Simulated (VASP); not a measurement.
# AlSn in VASP: a series of runs

AlSn is run at these levels: PBE; tasks: single point.

All numbers are computed with VASP 6.6.1; they aren't measurements. Logs are shortened: lines on timing, memory, paths and dates and some standing lists are left out, and cuts for length are marked.

### 1 The cell of the first run

Symmetry: P-6m2, No. 187, hexagonal system. Conventional cell: a = 4.198 Å, b = 4.198 Å, c = 3.307 Å, α = 90.00°, β = 90.00°, γ = 120.00°. Within 3.9 Å of Al (site symmetry -6m2) lie 6 Sn at 2.93 Å and 2 Al at 3.31 Å. Within 3.9 Å of Sn (site symmetry -6m2) lie 6 Al at 2.93 Å and 2 Sn at 3.31 Å.

### 2 Single point, PBE, collinear spin

INCAR reads:

```
SYSTEM = AlSn
PREC = Accurate
ENCUT = 500
EDIFF = 1E-6
ISMEAR = 0
SIGMA = 0.1
LREAL = .FALSE.
LASPH = .TRUE.
NELM = 200
ALGO = Normal
ISIF = 2
LWAVE = .FALSE.
LCHARG = .FALSE.
ISPIN = 2
MAGMOM = -2 0
LORBIT = 11
GGA = PE
NBANDS = 20
GGA_COMPAT = .FALSE.
```

KPOINTS reads:

```
regular mesh
0
G
  6 6 4
  0 0 0
```

POSCAR reads:

```
AlSn
1.0
    4.1981056157      0.0000000000      0.0000000000
   -2.0990528078      3.6356661109      0.0000000000
    0.0000000000      0.0000000000      3.3068470000
Al Sn
1 1
Direct
    0.0000000000      0.0000000000      0.0000000000
    0.3333333333      0.6666666667      0.5000000000
```

Potentials or basis: VASP PAW PBE potentials, release 64 (Al, Sn_d).

Started as:

```console
$ cat potpaw_PBE.64/Al/POTCAR potpaw_PBE.64/Sn_d/POTCAR > POTCAR
$ mpirun -np 1 vasp_std > vasp.out
```

OUTCAR:

```text
SYSTEM = AlSn
   PREC = Accurate
   ENCUT = 500
   EDIFF = 1E-6
   ISMEAR = 0
   LREAL = .FALSE.
   LASPH = .TRUE.
   NELM = 200
   ISIF = 2
   ISPIN = 2
   LORBIT = 11
   GGA = PE

 ion  position               nearest neighbor table
   1  0.000  0.000  0.000-   2 2.93   2 2.93   2 2.93   2 2.93   2 2.93   2 2.93
   2  0.333  0.667  0.500-   1 2.93   1 2.93   1 2.93   1 2.93   1 2.93   1 2.93

  LATTYP: Found a hexagonal cell.
 ALAT       =     4.1981056157
 C/A-ratio  =     0.7876998110

  Lattice vectors:

 A1 = (   4.1981056157,   0.0000000000,   0.0000000000)
 A2 = (  -2.0990528078,   3.6356661109,   0.0000000000)
 A3 = (   0.0000000000,   0.0000000000,   3.3068470000)

Analysis of symmetry for initial positions (statically):
=====================================================================
 Subroutine PRICEL returns:
 Original cell was already a primitive cell.

 Routine SETGRP: Setting up the symmetry group for a
 hexagonal supercell.

 Subroutine GETGRP returns: Found 12 space group operations
 (whereof 12 operations were pure point group operations)
 out of a pool of 24 trial point group operations.

The static configuration has the point symmetry D_3h.

Analysis of symmetry for dynamics (positions and initial velocities):
=====================================================================
 Subroutine PRICEL returns:
 Original cell was already a primitive cell.

 Routine SETGRP: Setting up the symmetry group for a
 hexagonal supercell.

 Subroutine GETGRP returns: Found 12 space group operations
 (whereof 12 operations were pure point group operations)
 out of a pool of 24 trial point group operations.

The dynamic configuration has the point symmetry D_3h.

Analysis of structural, dynamic, and magnetic symmetry:
=====================================================================
 Subroutine PRICEL returns:
 Original cell was already a primitive cell.

 Routine SETGRP: Setting up the symmetry group for a
 hexagonal supercell.

 Subroutine GETGRP returns: Found 12 space group operations
 (whereof 12 operations were pure point group operations)
 out of a pool of 24 trial point group operations.

The overall configuration has the point symmetry D_3h.

 Subroutine INISYM returns: Found 12 space group operations
 (whereof 12 operations are pure point group operations),
 and found     1 'primitive' translations

----------------------------------------------------------------------------------------

[... 112 lines left out ...]
   LORBIT       =     11    0 simple, 1 ext, 2 COOP (PROOUT), +10 PAW based schemes
   GGA     = PE    functional components
   LHFCALC =     F    Hartree Fock is set to
   AEXX    =    0.0000 exact exchange contribution
   IVDW    =     0    specifies the selected vdW correction
   LEPSILON=     F    determine dielectric tensor
   LRPA    =     F    only Hartree local field effects (RPA)
 spin polarized calculation
 Gauss-broadening in eV      SIGMA  =   0.10
  energy-cutoff  :      500.00
  volume of cell :       50.47
 maximum number of plane-waves:      1308
 NGX is ok and might be reduce to    32
   NGX = 15   NGY = 15   NGZ = 13

 number of electron      16.9999993 magnetization      -0.0000008

 number of electron      16.9999993 magnetization       0.0000928

 Free energy of the ion-electron system (eV)
  ---------------------------------------------------
  ext. energy  EPLUGINS =         0.00000000
  ---------------------------------------------------
  free energy    TOTEN  =        -7.17519220 eV

  energy without entropy =       -7.17196369  energy(sigma->0) =       -7.17357794

 E-fermi :   6.2295     XC(G=0):  -9.5540

 val. band max:        6.2237829755   @ k =   0.0000   0.0000   0.0000
 cond. band min:       6.2305926036   @ k =   0.1667   0.1667   0.5000
 fundamental gap:      0.0068096281
 Fermi energy:         6.2295341298

 spin component 1

 k-point     1 :       0.0000    0.0000    0.0000
  band No.  band energies     occupation
      1     -14.8763      1.00000
      2     -14.8148      1.00000
      3     -14.8148      1.00000
      4     -14.7627      1.00000
      5     -14.7627      1.00000
      6      -4.0058      1.00000
[... 459 lines left out ...]
      6       1.0736      1.00000
[... 12 lines left out ...]
     19      24.1765      0.00000
     20      24.6288      0.00000
 Fermi energy:         6.2295341298

 spin component 2

 k-point     1 :       0.0000    0.0000    0.0000
  band No.  band energies     occupation
      1     -14.8763      1.00000
      2     -14.8148      1.00000
      3     -14.8148      1.00000
      4     -14.7627      1.00000
      5     -14.7627      1.00000
      6      -4.0057      1.00000
[... 472 lines left out ...]
     19      24.1765      0.00000
     20      24.6292      0.00000

------------------------ aborting loop because EDIFF is reached ----------------------------------------

  FORCE on cell =-STRESS in cart. coord.  units (eV):
  Direction    XX          YY          ZZ          XY          YZ          ZX
  --------------------------------------------------------------------------------------
  -------------------------------------------------------------------------------------
  Total       -0.7674561     -0.7674561      2.5864034     -0.0000000     -0.0000000      0.0000000
  in kB      -24.3619836    -24.3619836     82.1023138     -0.0000000     -0.0000000      0.0000000
  external PRESSURE =      11.1261155 kB  Pullay stress =       0.0000000 kB

 VOLUME and BASIS-vectors are now :
 -----------------------------------------------------------------------------
  energy-cutoff  :      500.00
  volume of cell :       50.47
      direct lattice vectors                 reciprocal lattice vectors
     4.198105616  0.000000000  0.000000000     0.238202678  0.137526380  0.000000000
    -2.099052808  3.635666111  0.000000000     0.000000000  0.275052760  0.000000000
     0.000000000  0.000000000  3.306847000     0.000000000  0.000000000  0.302402863

 POSITION                                       TOTAL-FORCE (eV/Angst)
 -----------------------------------------------------------------------------------
      0.00000      0.00000      0.00000         0.000000     -0.000000      0.000000
     -0.00000      2.42378      1.65342        -0.000000      0.000000      0.000000
 -----------------------------------------------------------------------------------
    total drift:                                0.000000     -0.000000     -0.000000

  FREE ENERGIE OF THE ION-ELECTRON SYSTEM (eV)
  ---------------------------------------------------
  free  energy   TOTEN  =        -7.1751921996 eV

  energy  without entropy=       -7.1719636864  energy(sigma->0) =       -7.17357794

 total charge

# of ion       s       p       d       tot
------------------------------------------
    1        0.475   0.282   0.000   0.757
    2        1.232   1.078   9.979  12.289
--------------------------------------------------
tot          1.707   1.360   9.979  13.046

 magnetization (x)

# of ion       s       p       d       tot
------------------------------------------
    1        0.000   0.000   0.000   0.000
    2       -0.000  -0.000   0.000  -0.000
--------------------------------------------------
tot          0.000   0.000   0.000   0.000
```

Wall time 23 s (1 thread of Intel Xeon 8481C, shared host); peak memory 0.19 GiB.

What came out:

- Free energy: -7.1752 eV
- Pressure: 1.1 GPa
- Net moment: 0.00 μB per cell
- Valence electrons inside the program's atomic spheres: Al 0.76; Sn 12.29

Caveat: the k points lie up to 0.48 Å⁻¹ apart; spin-orbit coupling is left out, which moves the levels of the heavy elements.

### 3 Single point, PBE

INCAR reads:

```
PREC = Accurate ; ENCUT = 500
EDIFF = 1E-6 ; ISMEAR = 0
SIGMA = 0.1 ; LREAL = False
LASPH = True ; NELM = 120
ALGO = Normal ; ISIF = 2
LWAVE = False ; LCHARG = False
GGA = PE ; NBANDS = 16
GGA_COMPAT = False
```

KPOINTS reads:

```
regular mesh
0
Gamma
  6 6 4
```

Edit POSCAR of step 2 so:

```diff
@@ -8,3 +8,3 @@
 Direct
-    0.0000000000      0.0000000000      0.0000000000
+    0.0119101339      0.0000000000      0.0000000000
     0.3333333333      0.6666666667      0.5000000000
```

Potentials or basis: VASP PAW PBE potentials, release 64 (Al, Sn_d).

Started as:

```console
$ cat potpaw_PBE.64/Al/POTCAR potpaw_PBE.64/Sn_d/POTCAR > POTCAR
$ mpirun -np 1 vasp_std > vasp.out
```

OUTCAR:

```text
PREC = Accurate
   ENCUT = 500
   EDIFF = 1E-6
   ISMEAR = 0
   LREAL = False
   LASPH = True
   NELM = 120
   ISIF = 2
   GGA = PE

 ion  position               nearest neighbor table
   1  0.012  0.000  0.000-   2 2.90   2 2.90   2 2.93   2 2.93   2 2.97   2 2.97
   2  0.333  0.667  0.500-   1 2.90   1 2.90   1 2.93   1 2.93   1 2.97   1 2.97

  LATTYP: Found a hexagonal cell.
 ALAT       =     4.1981056157
 C/A-ratio  =     0.7876998110

  Lattice vectors:

 A1 = (   4.1981056157,   0.0000000000,   0.0000000000)
 A2 = (  -2.0990528078,   3.6356661109,   0.0000000000)
 A3 = (   0.0000000000,   0.0000000000,   3.3068470000)

Analysis of symmetry for initial positions (statically):
=====================================================================
 Subroutine PRICEL returns:
 Original cell was already a primitive cell.

 Routine SETGRP: Setting up the symmetry group for a
 hexagonal supercell.

 Subroutine GETGRP returns: Found  2 space group operations
 (whereof  2 operations were pure point group operations)
 out of a pool of 24 trial point group operations.

The static configuration has the point symmetry C_1h.

[... 161 lines left out ...]
 E-fermi :   6.2324     XC(G=0):  -9.5538

 val. band max:        6.2318557474   @ k =  -0.3333   0.1667   0.5000
 cond. band min:       6.2859466835   @ k =   0.1667   0.1667   0.5000
 fundamental gap:      0.0540909361
 Fermi energy:         6.2324125375

 k-point     1 :       0.0000    0.0000    0.0000
  band No.  band energies     occupation
      1     -14.8772      2.00000
      2     -14.8159      2.00000
      3     -14.8158      2.00000
      4     -14.7640      2.00000
      5     -14.7635      2.00000
      6      -4.0071      2.00000
[... 433 lines left out ...]
      3     -14.7984      2.00000
      4     -14.7964      2.00000
      5     -14.7863      2.00000
      6      -2.8433      2.00000
[... 8 lines left out ...]
     15      15.3839      0.00000
     16      15.7411      0.00000

 [... further k-points ...]

------------------------ aborting loop because EDIFF is reached ----------------------------------------

  FORCE on cell =-STRESS in cart. coord.  units (eV):
  Direction    XX          YY          ZZ          XY          YZ          ZX
  --------------------------------------------------------------------------------------
  -------------------------------------------------------------------------------------
  Total       -0.7537740     -0.7643564      2.5985958     -0.1523985      0.0000000      0.0000000
  in kB      -23.9276628    -24.2635875     82.4893462     -4.8377101      0.0000000      0.0000000
  external PRESSURE =      11.4326986 kB  Pullay stress =       0.0000000 kB

 VOLUME and BASIS-vectors are now :
 -----------------------------------------------------------------------------
  energy-cutoff  :      500.00
  volume of cell :       50.47
      direct lattice vectors                 reciprocal lattice vectors
     4.198105616  0.000000000  0.000000000     0.238202678  0.137526380  0.000000000
    -2.099052808  3.635666111  0.000000000     0.000000000  0.275052760  0.000000000
     0.000000000  0.000000000  3.306847000     0.000000000  0.000000000  0.302402863

 POSITION                                       TOTAL-FORCE (eV/Angst)
 -----------------------------------------------------------------------------------
      0.05000      0.00000      0.00000        -0.149518      0.007908      0.000000
     -0.00000      2.42378      1.65342         0.149518     -0.007908      0.000000
 -----------------------------------------------------------------------------------
    total drift:                                0.000034      0.000003     -0.000000

  FREE ENERGIE OF THE ION-ELECTRON SYSTEM (eV)
  ---------------------------------------------------
  free  energy   TOTEN  =        -7.1715673216 eV

  energy  without entropy=       -7.1691434878  energy(sigma->0) =       -7.17035540
```

OSZICAR:

```text
N       E                     dE             d eps       ncg     rms          rms(c)
DAV:   1     0.971904105252E+02    0.97190E+02   -0.75420E+03  1952   0.121E+03
DAV:   2     0.641724492940E+00   -0.96549E+02   -0.92810E+02  2104   0.327E+02
DAV:   3    -0.700986877685E+01   -0.76516E+01   -0.76097E+01  2400   0.746E+01
DAV:   4    -0.720406901189E+01   -0.19420E+00   -0.19416E+00  2480   0.128E+01
DAV:   5    -0.721275426364E+01   -0.86853E-02   -0.86850E-02  2880   0.256E+00    0.220E+00
DAV:   6    -0.718429694795E+01    0.28457E-01   -0.18402E-02  2624   0.175E+00    0.126E+00
DAV:   7    -0.717134343595E+01    0.12954E-01   -0.23846E-02  2656   0.175E+00    0.142E-01
DAV:   8    -0.717152001569E+01   -0.17658E-03   -0.26784E-03  2616   0.589E-01    0.367E-02
DAV:   9    -0.717156081792E+01   -0.40802E-04   -0.12062E-04  2600   0.104E-01    0.146E-02
DAV:  10    -0.717156598824E+01   -0.51703E-05   -0.10299E-05  2520   0.222E-02    0.568E-03
DAV:  11    -0.717156732469E+01   -0.13365E-05   -0.30057E-06  2512   0.116E-02    0.123E-03
DAV:  12    -0.717156732164E+01    0.30484E-08   -0.10112E-07  1832   0.258E-03
   1 F= -.71715673E+01 E0= -.71703554E+01  d E =-.242383E-02
```

stdout:

```text
POSCAR found type information on POSCAR AlSn
 POSCAR found :  2 types and       2 ions
 scaLAPACK will be used
 LDA part: xc-table for (Slater+PW92), standard interpolation
 POSCAR, INCAR and KPOINTS ok, starting setup
 FFT: planning ... GRIDC
 FFT: planning ... GRID_SOFT
 FFT: planning ... GRID
 WAVECAR not read
 entering main loop
```

Wall time 29 s (1 thread of Intel Xeon (Emerald Rapids), shared host); peak memory 0.19 GiB.

Results:

```
Free energy            : -7.1716 eV
Pressure               : 1.1 GPa
Largest force          : 0.150 eV/Å
Band gap on the k mesh : zero (an odd number of electrons rules out a gap without spin polarisation)
```

Forces in eV/Å, atoms in the order of the input:
```
Al  -0.150  0.008  0.000
Sn   0.150 -0.008  0.000
```

Stress tensor (GPa, compression positive):
```
-2.39 -0.48  0.00
-0.48 -2.43  0.00
 0.00  0.00  8.25
```

Caveat: the k points lie up to 0.48 Å⁻¹ apart, too coarse for converged energies and pressures of a metal; spin-orbit coupling is left out, which moves the levels of the heavy elements.

The gap in the log of VASP goes by the Fermi energy; the results here count the filled bands.